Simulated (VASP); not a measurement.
# AgCl (Cm) in VASP: single point with PBE

Aim: the single point of AgCl with PBE.

Program: VASP 6.6.1. These are calculated values, not measurements. Logs are shortened: lines on timing, memory, paths and dates and some standing lists are left out, and cuts for length are marked.

## (1) The cell of the first run

It takes space group Cm (No. 8, monoclinic). Conventional cell: a = 5.546 Å, b = 5.546 Å, c = 3.922 Å, α = 90.00°, β = 135.00°, γ = 90.00°. Within 3.1 Å of Ag (site symmetry m) lie 5 Cl at 2.33 to 3.03 Å. Cl (site symmetry m) has 5 Ag at 2.33 to 3.03 Å within 3.1 Å.

## (2) Single point, PBE (atom 1 (Ag) moved by (-0.450, -0.225) A along y and z)

Contents of INCAR:

```
SYSTEM = AgCl
PREC     = Accurate       ! precision mode
ENCUT    = 520            ! plane-wave cutoff, eV
EDIFF    = 1E-6           ! SCF threshold, eV
ISMEAR   = 0              ! smearing method
SIGMA    = 0.05           ! smearing width, eV
LREAL    = .False.        ! projectors in reciprocal space
LASPH    = .True.         ! aspherical terms in the spheres
NELM     = 80             ! most SCF steps
ALGO     = Normal         ! electronic algorithm
ISIF     = 2              ! what is computed and relaxed
LWAVE    = .False.        ! write WAVECAR
LCHARG   = .True.         ! write CHGCAR
GGA      = PE             ! functional
LELF     = .True.         ! ELF
LVHAR    = .True.       
NBANDS   = 16             ! bands
```

Contents of KPOINTS:

```
regular mesh
0
Gamma
  8 8 8
  0 0 0
```

Contents of POSCAR:

```
AgCl
1.0
    0.0000000000      2.7731500000      2.7731500000
    2.7731500000      0.0000000000      2.7731500000
    2.7731500000      2.7731500000      0.0000000000
Ag Cl
1 1
Direct
    0.3782972432      0.5405675856      0.4594324144
    0.0000000000      0.0000000000      0.0000000000
```

Potentials or basis: VASP PAW PBE potentials, release 64 (Ag, Cl).

The run is started by

```console
> cat potpaw_PBE.64/Ag/POTCAR potpaw_PBE.64/Cl/POTCAR > POTCAR
> mpirun -np 1 vasp_std > vasp.out
```

OUTCAR:

```text
SYSTEM = AgCl
   PREC = Accurate
   ENCUT = 520
   EDIFF = 1E-6
   ISMEAR = 0
   LREAL = .False.
   LASPH = .True.
   NELM = 80
   ISIF = 2
   GGA = PE

 ion  position               nearest neighbor table
   1  0.378  0.541  0.459-   2 2.33   2 2.59   2 2.82   2 2.82   2 3.03
   2  0.000  0.000  0.000-   1 2.33   1 2.59   1 2.82   1 2.82   1 3.03

  LATTYP: Found a face centered cubic cell.
 ALAT       =     5.5463000000

  Lattice vectors:

 A1 = (   0.0000000000,   2.7731500000,   2.7731500000)
 A2 = (   2.7731500000,   0.0000000000,   2.7731500000)
 A3 = (   2.7731500000,   2.7731500000,   0.0000000000)

Analysis of symmetry for initial positions (statically):
=====================================================================
 Subroutine PRICEL returns:
 Original cell was already a primitive cell.

 Routine SETGRP: Setting up the symmetry group for a
 face centered cubic supercell.

 Subroutine GETGRP returns: Found  2 space group operations
 (whereof  2 operations were pure point group operations)
 out of a pool of 48 trial point group operations.

The static configuration has the point symmetry C_1h.

Analysis of symmetry for dynamics (positions and initial velocities):
=====================================================================
 Subroutine PRICEL returns:
 Original cell was already a primitive cell.

 Routine SETGRP: Setting up the symmetry group for a
 face centered cubic supercell.

 Subroutine GETGRP returns: Found  2 space group operations
 (whereof  2 operations were pure point group operations)
 out of a pool of 48 trial point group operations.

The dynamic configuration has the point symmetry C_1h.

 Subroutine INISYM returns: Found  2 space group operations
 (whereof  2 operations are pure point group operations),
 and found     1 'primitive' translations

----------------------------------------------------------------------------------------

                                     Primitive cell

  volume of cell :      42.6530

  direct lattice vectors                    reciprocal lattice vectors
     0.000000000  2.773150000  2.773150000    -0.180300380  0.180300380  0.180300380
     2.773150000  0.000000000  2.773150000     0.180300380 -0.180300380  0.180300380
     2.773150000  2.773150000  0.000000000     0.180300380  0.180300380 -0.180300380

  length of vectors
     3.921826340  3.921826340  3.921826340     0.312289420  0.312289420  0.312289420

  position of ions in fractional coordinates (direct lattice)
     0.378297243  0.540567586  0.459432414
     0.000000000  0.000000000  0.000000000

  ion indices of the primitive-cell ions
   primitive index   ion index
                 1           1
                 2           2

----------------------------------------------------------------------------------------

 KPOINTS: regular mesh

Automatic generation of k-mesh.
 Grid dimensions read from file:
 generate k-points for:    8    8    8

 Generating k-lattice:

  Cartesian coordinates                     Fractional coordinates (reciprocal lattice)
    -0.022537548  0.022537548  0.022537548     0.125000000  0.000000000  0.000000000
     0.022537548 -0.022537548  0.022537548     0.000000000  0.125000000  0.000000000
     0.022537548  0.022537548 -0.022537548     0.000000000  0.000000000  0.125000000

  Length of vectors
     0.039036177  0.039036177  0.039036177

  Shift w.r.t. Gamma in fractional coordinates (k-lattice)
     0.000000000  0.000000000  0.000000000

 Subroutine IBZKPT returns following result:
 ===========================================

 Found    150 irreducible k-points:

 Following reciprocal coordinates:
            Coordinates               Weight
  0.000000  0.000000  0.000000      1.000000
  0.125000  0.000000  0.000000      4.000000
  0.000000  0.125000  0.000000      4.000000
  0.250000  0.000000  0.000000      4.000000
  0.000000  0.250000  0.000000      4.000000
  0.375000  0.000000  0.000000      4.000000
[... 16 lines left out ...]
  0.375000  0.250000  0.375000      4.000000
  0.250000 -0.125000 -0.125000      4.000000
 [... further k-points ...]
   k-points           NKPTS =    150   k-points in BZ     NKDIM =    150   number of bands    NBANDS=     16
   number of dos      NEDOS =    301   number of ions     NIONS =      2
   total plane-waves  NPLWV =  27000
   dimension x,y,z NGX =    30 NGY =   30 NGZ =   30
   dimension x,y,z NGXF=    60 NGYF=   60 NGZF=   60
   ions per type =               1   1
   NGX,Y,Z   is equivalent  to a cutoff of  12.72, 12.72, 12.72 a.u.
   NGXF,Y,Z  is equivalent  to a cutoff of  25.43, 25.43, 25.43 a.u.
 SYSTEM =  AgCl
   PREC   = accura    normal or accurate (medium, high low for compatibility)
   ISTART =      0    job   : 0-new  1-cont  2-samecut
   ICHARG =      2    charge: 1-file 2-atom 10-const
   ISPIN  =      1    spin polarized calculation?
   LNONCOLLINEAR =      F non collinear calculations
   LSORBIT =      F    spin-orbit coupling
   LASPH  =      T    aspherical Exc in radial PAW
   ENCUT  =  520.0 eV  38.22 Ry    6.18 a.u.   7.29  7.29  7.29*2*pi/ulx,y,z
   NELM   =     80;   NELMIN=  2; NELMDL= -5     # of ELM steps
   EDIFF  = 0.1E-05   stopping-criterion for ELM
   LREAL  =      F    real-space projection
   EDIFFG = 0.1E-04   stopping-criterion for IOM
   NSW    =      0    number of steps for IOM
   IBRION =     -1    ionic relax: 0-MD 1-quasi-New 2-CG
   NFREE  =      0    steps in history (QN), initial steepest desc. (CG)
   ISIF   =      2    stress and relaxation
   ISYM   =      2    0-nonsym 1-usesym 2-fastsym
   POTIM  = 0.5000    time-step for ionic-motion
   TEBEG  =    0.0;   TEEND  =   0.0 temperature during run
   PSTRESS=    0.0 pullay stress
   NELECT =      18.0000    total number of electrons
   NUPDOWN=      -1.0000    fix difference up-down
   EMIN   =  10.00;   EMAX   =-10.00  energy-range for DOS
   EFERMI =   0.00;   METHOD = LEGACY
   ISMEAR =     0;   SIGMA  =   0.05  broadening in eV -4-tet -1-fermi 0-gaus
   EFERMI_NEDOS =   21; number of points for ismear=-14 and -15
   IALGO  =     38    algorithm
   IMIX   =      4    mixing-type and parameters
     AMIX     =   0.40;   BMIX     =  1.00
     AMIX_MAG =   1.60;   BMIX_MAG =  1.00
  volume/ion in A,a.u.               =      21.33       143.92
  Fermi-wavevector in a.u.,A,eV,Ry     =   1.227955  2.320498 20.515850  1.507872
  Thomas-Fermi vector in A             =   2.362898
   LORBIT       =      0    0 simple, 1 ext, 2 COOP (PROOUT), +10 PAW based schemes
   GGA     = PE    functional components
   LHFCALC =     F    Hartree Fock is set to
   AEXX    =    0.0000 exact exchange contribution
   IVDW    =     0    specifies the selected vdW correction
   LEPSILON=     F    determine dielectric tensor
   LRPA    =     F    only Hartree local field effects (RPA)
 non-spin polarized calculation
 Gauss-broadening in eV      SIGMA  =   0.05
  energy-cutoff  :      520.00
  volume of cell :       42.65
 maximum number of plane-waves:      1174
 NGX is ok and might be reduce to    30

 number of electron      18.0000001 magnetization

 Free energy of the ion-electron system (eV)
  ---------------------------------------------------
  ext. energy  EPLUGINS =         0.00000000
  ---------------------------------------------------
  free energy    TOTEN  =        -5.17796620 eV

  energy without entropy =       -5.17796620  energy(sigma->0) =       -5.17796620

 E-fermi :   4.2547     XC(G=0):  -9.9198

 val. band max:        3.9677708487   @ k =   0.5000   0.0000   0.0000
 cond. band min:       4.8763762309   @ k =   0.0000   0.0000   0.0000
 fundamental gap:      0.9086053822
 Fermi energy:         4.2547441212

 k-point     1 :       0.0000    0.0000    0.0000
  band No.  band energies     occupation
      1     -11.4845      2.00000
      2      -0.3851      2.00000
      3       0.1825      2.00000
      4       0.4224      2.00000
      5       1.3023      2.00000
      6       1.3634      2.00000
[... 8 lines left out ...]
     15      16.6504      0.00000
     16      17.0835      0.00000

 k-point     2 :       0.1250    0.0000    0.0000
  band No.  band energies     occupation
      1     -11.4293      2.00000
      2      -0.5219      2.00000
      3      -0.0197      2.00000
      4       0.3403      2.00000
      5       1.3190      2.00000
      6       1.3768      2.00000
[... 8 lines left out ...]
     15      16.1768      0.00000
     16      16.9167      0.00000

 k-point     3 :       0.0000    0.1250    0.0000
  band No.  band energies     occupation
      1     -11.4282      2.00000
      2      -0.5623      2.00000
      3       0.1271      2.00000
      4       0.3709      2.00000
      5       1.2871      2.00000
      6       1.3408      2.00000
[... 8 lines left out ...]
     15      16.2221      0.00000
     16      17.1295      0.00000

 k-point     4 :       0.2500    0.0000    0.0000
  band No.  band energies     occupation
      1     -11.2912      2.00000
      2      -0.8751      2.00000
      3      -0.4320      2.00000
      4       0.0419      2.00000
      5       1.4003      2.00000
      6       1.4587      2.00000
[... 8 lines left out ...]
     15      16.2344      0.00000
     16      16.7190      0.00000

 k-point     5 :       0.0000    0.2500    0.0000
  band No.  band energies     occupation
      1     -11.2876      2.00000
      2      -0.9758      2.00000
      3      -0.1073      2.00000
      4       0.1896      2.00000
      5       1.2631      2.00000
      6       1.4036      2.00000
[... 8 lines left out ...]
     15      16.2318      0.00000
     16      16.8217      0.00000

 k-point     6 :       0.3750    0.0000    0.0000
  band No.  band energies     occupation
      1     -11.1456      2.00000
      2      -1.3015      2.00000
      3      -0.7403      2.00000
      4      -0.2440      2.00000
      5       1.5266      2.00000
      6       1.5785      2.00000
[... 8 lines left out ...]
     15      17.0093      0.00000
     16      17.3735      0.00000
[... 267 lines left out ...]
 k-point    21 :       0.1250    0.0000    0.3750
  band No.  band energies     occupation
      1     -11.1599      2.00000
      2      -1.2832      2.00000
      3      -0.2514      2.00000
      4       0.1013      2.00000
      5       1.4077      2.00000
      6       1.4951      2.00000
[... 8 lines left out ...]
     15      17.6115      0.00000
     16      17.9312      0.00000

 k-point    22 :       0.1250    0.1250   -0.2500
  band No.  band energies     occupation
      1     -11.1623      2.00000
      2      -1.1806      2.00000
      3      -0.2681      2.00000
      4      -0.0406      2.00000
      5       1.3709      2.00000
      6       1.4473      2.00000
[... 8 lines left out ...]
     15      17.3857      0.00000
     16      17.9202      0.00000

 k-point    23 :       0.3750    0.2500    0.3750
  band No.  band energies     occupation
      1     -11.1647      2.00000
      2      -1.2655      2.00000
      3      -0.5209      2.00000
      4      -0.0452      2.00000
      5       1.4175      2.00000
      6       1.5922      2.00000
[... 8 lines left out ...]
     15      17.7119      0.00000
     16      17.9237      0.00000

 k-point    24 :       0.2500   -0.1250   -0.1250
  band No.  band energies     occupation
      1     -11.1684      2.00000
      2      -1.0456      2.00000
      3      -0.5961      2.00000
      4      -0.2673      2.00000
      5       1.4996      2.00000
      6       1.5316      2.00000
[... 8 lines left out ...]
     15      17.5360      0.00000
     16      17.7360      0.00000

 [... further k-points ...]

------------------------ aborting loop because EDIFF is reached ----------------------------------------

  FORCE on cell =-STRESS in cart. coord.  units (eV):
  Direction    XX          YY          ZZ          XY          YZ          ZX
  --------------------------------------------------------------------------------------
  -------------------------------------------------------------------------------------
  Total        0.4568523      3.4995922      0.9819764      0.0000000     -0.6095538      0.0000000
  in kB       17.1607531    131.4552528     36.8859995      0.0000000    -22.8966799      0.0000000
  external PRESSURE =      61.8340018 kB  Pullay stress =       0.0000000 kB

 VOLUME and BASIS-vectors are now :
 -----------------------------------------------------------------------------
  energy-cutoff  :      520.00
  volume of cell :       42.65
      direct lattice vectors                 reciprocal lattice vectors
     0.000000000  2.773150000  2.773150000    -0.180300380  0.180300380  0.180300380
     2.773150000  0.000000000  2.773150000     0.180300380 -0.180300380  0.180300380
     2.773150000  2.773150000  0.000000000     0.180300380  0.180300380 -0.180300380

 POSITION                                       TOTAL-FORCE (eV/Angst)
 -----------------------------------------------------------------------------------
      2.77315      2.32315      2.54815         0.000000      1.258645      0.096063
      0.00000      0.00000      0.00000         0.000000     -1.258645     -0.096063
 -----------------------------------------------------------------------------------
    total drift:                                0.000000      0.000301      0.000123

  FREE ENERGIE OF THE ION-ELECTRON SYSTEM (eV)
  ---------------------------------------------------
  free  energy   TOTEN  =        -5.1779661974 eV

  energy  without entropy=       -5.1779661974  energy(sigma->0) =       -5.17796620
```

It took 79 s on 1 thread of Intel Xeon Platinum 8259CL at 2.50GHz (Skylake/Cascade Lake), shared host; peak memory 0.24 GiB.

Results:

| Property | Result |
| --- | --- |
| Free energy | -5.1780 eV |
| Pressure | 6.2 GPa |
| Largest force | 1.262 eV/Å |
| Band gap on the k mesh | 0.91 eV (least direct gap 1.76 eV) |

Forces on the atoms (eV/Å):
```
Ag   0.000  1.259  0.096
Cl   0.000 -1.259 -0.096
```

Stress tensor (GPa, compression positive):
```
 1.72  0.00  0.00
 0.00 13.15 -2.29
 0.00 -2.29  3.69
```

Levels at points of the mesh, in eV from the valence-band top:
```
           k point  band 6  band 7  band 8  band 9  band 10  band 11  band 12  band 13
(0.00, 0.00, 0.00)   -2.60   -1.47   -1.25   -0.85     0.91     9.57     9.93    10.57
(0.50, 0.00, 0.00)   -2.33   -1.92   -0.37    0.00     4.27     6.26     7.67     8.04
(0.00, 0.50, 0.00)   -2.37   -2.02   -0.75   -0.38     4.49     6.25     7.90     8.48
(0.50, 0.50, 0.00)   -2.18   -2.12   -1.91   -1.63     2.44     7.15     8.60    12.00
(0.00, 0.50, 0.50)   -2.17   -2.10   -1.79   -1.46     2.47     7.06     8.50    11.78
(0.50, 0.00, 0.50)   -2.31   -2.23   -2.20   -2.07     2.46     7.63     9.04    11.64
```

Caveat: the cell differs from its parent crystal (atom 1 (Ag) moved by (-0.450, -0.225) A along y and z); the stress differs along the axes, from 2 to 13 GPa; forces of over 1 eV/Å act on the atoms, so gaps and moduli don't describe the material at rest.
